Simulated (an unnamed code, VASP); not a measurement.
# Sb: VASP beside the unnamed code

```
Sb
1.0
     0.00000    3.27107    3.27107
     3.27107    0.00000    3.27107
     3.27107    3.27107    0.00000
Sb
2
Direct
  0.87500 0.87500 0.87500
  0.12500 0.12500 0.12500
```

Alike in both runs: task relaxation of cell and atoms; functional PBE; k mesh 10 × 10 × 10; occupations fermi-dirac, width 0.08 eV; no spin polarisation.

```csv
,VASP,unnamed code
version,VASP 6.6.1,unnamed code
potentials or method,"VASP PAW PBE potentials, release 64 (Sb)","PAW with the unnamed code's default frozen-core files, scalar-relativistic"
plane-wave cutoff (eV),500,420
valence electrons in the cell,10,30
```

```tsv
	VASP	unnamed code	unnamed code less VASP
relaxed volume (Å³/atom)	42.66	42.66	-0.008
relaxed cell length with the largest relative difference (Å)	4.942	4.941	-0.0003
```

VASP's potentials hold 10 valence electrons a cell and the unnamed code's 30, so a difference there can come from the potentials and not from the codes.

Spin-orbit coupling is off throughout. Noted on VASP's run: the volume moved by over 15 %.

Cost of the runs:

|  | VASP | unnamed code |
| --- | --- | --- |
| wall time | not given | 27 s |
| run on | 1 core | 1 thread |
| processor | AMD EPYC 9R45 (Zen 5) | Arm Neoverse V1 |
| launch command | `mpirun -np 1 vasp_std > vasp.out` | `dft run input.yaml --threads 1 --pin off --max-ram 2048MiB --backend cpu --events-out ev --progress --plain --runs-dir out` |

Each time is that of a single run on a host shared with other jobs, which can slow it. The unnamed code's time covers its whole relaxation, of 7 steps. The unnamed code was a development build.
